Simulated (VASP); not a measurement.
Yb:

```
Yb
1.0
     0.00000    2.60966    2.60966
     2.60966    0.00000    2.60966
     2.60966    2.60966    0.00000
Yb
1
Direct
  0.00000 0.00000 0.00000
```

Base run:

```yaml
Program: VASP 6.6.1
Functional: r2SCAN
Potentials_or_basis: VASP PAW PBE potentials, release 64 (Yb)
Cutoff: 520 eV
k_mesh: 10 × 10 × 10
Occupations: methfessel-paxton, width 0.03 eV
Spin: no spin polarisation
```

Its results: pressure -0.6 GPa.

**Question.** The run is repeated on the same cell with these changes: occupations from methfessel-paxton, width 0.03 eV to fermi-dirac, width 0.6 eV. What comes out?

**Answer.** Pressure -1.6 GPa.

Caveats: the PAW data sets were made with another functional, which shifts forces and pressure a little; so wide a smearing shifts energies and pressures (at least some runs).

Run times: of two timed runs behind this (r2SCAN single point), the shorter took 2 min of wall time and the longer 2.5 min, on one MPI rank of Intel Xeon 6975P-C (Granite Rapids). The hosts were shared with other jobs, which can slow a run.
